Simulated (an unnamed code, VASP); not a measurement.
# La36CO54: VASP beside the unnamed code

```
La O C
1.0
    11.82172    0.00000    0.00000
    -5.91086   10.23791    0.00000
     0.00000    0.00000   12.37572
La O C
36 54 1
Direct
  0.22307 0.11329 0.38143
  0.11047 0.22310 0.12356
  0.21795 0.11441 0.87642
  0.10892 0.22370 0.61986
  0.23400 0.44752 0.36885
  0.10986 0.56366 0.12581
  0.21227 0.43386 0.87545
  0.10802 0.55239 0.62622
  0.22280 0.77949 0.38001
  0.11304 0.89370 0.12683
  0.22448 0.77793 0.87533
  0.11417 0.88808 0.62532
  0.55719 0.10811 0.38225
  0.44119 0.21396 0.13484
  0.55866 0.11619 0.87974
  0.44421 0.22362 0.62957
  0.56748 0.44281 0.39366
  0.43200 0.57743 0.10126
  0.55635 0.44651 0.88364
  0.44342 0.55557 0.62728
  0.55671 0.77598 0.37606
  0.44122 0.89447 0.12684
  0.56439 0.78785 0.87433
  0.44884 0.89386 0.62597
  0.89029 0.11000 0.37695
  0.77938 0.22291 0.12711
  0.88589 0.11326 0.87476
  0.77824 0.22621 0.62357
  0.89735 0.44470 0.38088
  0.79098 0.56486 0.13167
  0.88551 0.44132 0.88103
  0.77954 0.55639 0.63065
  0.89132 0.77982 0.38041
  0.77603 0.88543 0.12647
  0.88849 0.78274 0.87768
  0.77805 0.89090 0.62132
  0.22230 0.11357 0.18508
  0.11250 0.22594 0.32682
  0.00138 0.99972 0.00021
  0.22266 0.11265 0.67456
  0.10193 0.21734 0.81261
  0.00009 0.00173 0.49951
  0.21649 0.44909 0.16839
  0.11779 0.55845 0.32490
  0.99042 0.32532 0.99467
  0.22269 0.44551 0.68124
  0.10865 0.55686 0.82687
  0.00376 0.34055 0.50572
  0.22105 0.78267 0.18413
  0.11351 0.89177 0.32949
  0.99694 0.66894 0.01157
  0.22697 0.77530 0.67582
  0.11336 0.88783 0.82294
  0.00898 0.66792 0.50669
  0.55962 0.11328 0.18488
  0.44515 0.21880 0.33175
  0.33812 0.00745 0.01334
  0.55568 0.11329 0.67802
  0.44437 0.22579 0.82730
  0.33442 0.99693 0.50577
  0.52328 0.43882 0.09824
  0.44302 0.50827 0.28224
  0.28900 0.31010 0.98747
  0.55687 0.44712 0.68254
  0.44271 0.55737 0.84087
  0.33897 0.34415 0.50239
  0.55176 0.78257 0.17930
  0.44370 0.88792 0.32700
  0.32865 0.68407 0.00750
  0.55565 0.77805 0.68060
  0.44541 0.89398 0.82379
  0.35097 0.65239 0.48798
  0.88800 0.10951 0.18037
  0.77992 0.22164 0.33024
  0.66883 0.00513 0.99671
  0.88504 0.11189 0.66966
  0.77698 0.22333 0.81826
  0.65782 0.98833 0.49852
  0.89161 0.44428 0.18201
  0.79246 0.55920 0.33242
  0.67583 0.32658 0.99856
  0.88894 0.44641 0.68110
  0.77683 0.55717 0.82837
  0.66949 0.33450 0.50635
  0.89467 0.78254 0.18443
  0.77756 0.88824 0.32664
  0.68460 0.70033 0.99258
  0.88892 0.77799 0.67457
  0.78215 0.89527 0.81550
  0.65536 0.66236 0.49678
  0.56815 0.48865 0.19812
```

Alike in both runs: task single point; functional HSE06; k mesh 1 × 1 × 1; occupations fermi-dirac, width 0.01 eV; no spin polarisation.

```csv
,VASP,unnamed code
version,VASP 6.6.1,unnamed code
potentials or method,"VASP PAW PBE potentials, release 64 (La, O, C)",plane-wave PAW DFT
plane-wave cutoff (eV),520,420
valence electrons in the cell,724,724
```

The unnamed code gave:

```
gap on the k mesh at the Fermi level (eV) : 2.74
rms of the force components (eV/Å)        : 0.061
```

Estimate VASP's values.

gap on the k mesh at the Fermi level (eV): 2.75; rms of the force components (eV/Å): 0.063.

The k mesh is coarse, so the values compare programs but aren't converged. Neither program's run includes spin-orbit coupling.

How long it took:

- unnamed code: 24 s of wall time on 1 NVIDIA H100 GPU, with 5 threads of an AMD EPYC 7R13 (Zen 3).

Each time is that of a single run on a host shared with other jobs, which can slow it. A time includes anything else that the run computed. The unnamed code was a development build.
